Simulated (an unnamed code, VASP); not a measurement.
# MgZn2Te3: VASP beside the unnamed code

```
Mg Zn Te
1.0
     4.43308    0.00000    0.00000
    -2.21654    3.83916    0.00000
     0.00000    0.00000   21.97725
Mg Zn Te
2 4 6
Direct
  0.33333 0.66667 0.00232
  0.66667 0.33333 0.50232
  0.33333 0.66667 0.33266
  0.33333 0.66667 0.67110
  0.66667 0.33333 0.17110
  0.66667 0.33333 0.83266
  0.33333 0.66667 0.13106
  0.33333 0.66667 0.45463
  0.33333 0.66667 0.79323
  0.66667 0.33333 0.29323
  0.66667 0.33333 0.63106
  0.66667 0.33333 0.95463
```

Alike in both runs: functional PBE; k mesh 6 × 6 × 2; occupations gaussian, width 0.02 eV; no spin polarisation.

The unnamed code relaxed the structure, and its values are those at the end. VASP's run is a single point on that final structure, the one shown.

```csv
,VASP,unnamed code
version,VASP 6.6.1,unnamed code
potentials or method,"VASP PAW PBE potentials, release 64 (Mg, Zn, Te), cutoff 520 eV","scalar-relativistic, plane waves, PAW"
valence electrons in the cell,88,164
```

|  | VASP | unnamed code | unnamed code less VASP |
| --- | --- | --- | --- |
| gap on the k mesh at the Fermi level (eV) | 1.23 | 1.24 | +0.004 |
| least direct gap on the mesh (eV) | 1.23 | 1.24 | +0.004 |
| pressure (GPa) | 0.0 | 0.0 | -0.04 |
| rms of the force components (eV/Å) | 0.006 | 0.003 | -0.0031 |

VASP's potentials hold 88 valence electrons a cell and the unnamed code's 164, so a difference there can come from the potentials and not from the codes.

Neither program's run includes spin-orbit coupling.

Cost of the runs:

|  | VASP | unnamed code |
| --- | --- | --- |
| wall time | not given | 5.1 min |
| run on | 1 core | 1 thread |
| processor | Intel Xeon Platinum 8375C (Ice Lake) | Intel Xeon at 2.5 GHz (Skylake/Cascade Lake) |
| launch command | `mpirun -np 1 vasp_std > vasp.out` | `dft run input.yaml --threads 1 --pin off --max-ram 2560MiB --backend cpu --events-out ev --progress --plain --runs-dir out` |

Each time is that of a single run on a host shared with other jobs, which can slow it. The unnamed code's time covers its whole relaxation, of 3 steps. The unnamed code was a development build.
